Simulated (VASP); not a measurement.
Set up this calculation in VASP 6.6.1, as the native input.

| Property | Result |
| --- | --- |
| Task | single point |
| Functional | HSE06 |
| Potentials or basis | VASP PAW PBE potentials, release 64 (N, Al, As) |
| Cutoff | 520 eV |
| k mesh | 4 × 4 × 4 |
| Occupations | fermi-dirac, width 0.02 eV |
| Spin | no spin polarisation |
| Dipole correction | no |
| Grid for exact exchange (PRECFOCK) | Fast |
| Further INCAR settings | ALGO = Normal; EDIFF = 1e-07; NBANDS = 21 |
| Share of exact exchange | 0.25 |
| Screening parameter | 0.2079 1/Å |

The system is Al3As2N.

```
N Al As
1.0
    -1.84719    5.61030    2.57380
     1.84719   -5.61030    2.57380
     1.84719    5.61030   -2.57380
N Al As
1 3 2
Cartesian
  0.0000 0.0000 -0.0065
  1.8472 0.0000 0.9387
  1.8472 4.0431 1.4879
  0.0000 1.5672 4.0617
  0.0000 3.7828 -0.0237
  0.0000 7.4378 -0.0237
```

The input as run:

POSCAR

```
Al3As2N
1.0
   -1.8471853251      5.6102975666      2.5738004094
    1.8471853251     -5.6102975666      2.5738004094
    1.8471853251      5.6102975666     -2.5738004094
N Al As
1 3 2
Direct
   -0.0012628320     -0.0012628320      0.0000000000
    0.1823625740      0.6823625740      0.5000000000
    0.6493797386      0.7890556895      0.8603240492
    0.9287316403      0.7890556895      0.1396759508
    0.3325233411     -0.0046055604      0.3371289015
    0.6582655381     -0.0046055604      0.6628710985
```

INCAR.step1

```
SYSTEM = Al3As2N
PREC = Accurate
ENCUT = 520
EDIFF = 1E-5
ISMEAR = -1
SIGMA = 0.02
LREAL = .False.
LASPH = .True.
NELM = 100
ALGO = Normal
ISIF = 2
LWAVE = .True.
LCHARG = .False.
NBANDS = 21
GGA = PE
```

INCAR.step2

```
SYSTEM = Al3As2N
PREC = Accurate
ENCUT = 520
EDIFF = 1E-7
ISMEAR = -1
SIGMA = 0.02
LREAL = .False.
LASPH = .True.
NELM = 100
ALGO = Normal
ISIF = 2
LWAVE = .False.
LCHARG = .False.
GGA = PE
LHFCALC = .True.
HFSCREEN = 0.2079
PRECFOCK = Fast
NBANDS = 21
ISTART = 1
```

KPOINTS

```
Automatic mesh
0
Gamma
  4 4 4
  0 0 0
```

Potentials or basis: VASP PAW PBE potentials, release 64 (N, Al, As).

Run with:

```console
$ cat potpaw_PBE.64/N/POTCAR potpaw_PBE.64/Al/POTCAR potpaw_PBE.64/As/POTCAR > POTCAR
$ cp INCAR.step1 INCAR
$ mpirun -np 1 vasp_std > vasp.out
$ cp INCAR.step2 INCAR
$ mpirun -np 1 vasp_std > vasp.out
```

Results of the run:

* Pressure: -0.2 GPa
* Largest force: 0.053 eV/Å
* Band gap on the k mesh: 0.53 eV (least direct gap 0.65 eV)

Caveat: the k points lie up to 0.45 Å⁻¹ apart; the PAW data sets were made with another functional, which shifts forces and pressure a little.

Wall time 52 min on 1 thread of Intel(R) Xeon(R) Platinum 8488C (Sapphire Rapids) (shared host), peak memory 0.45 GiB.
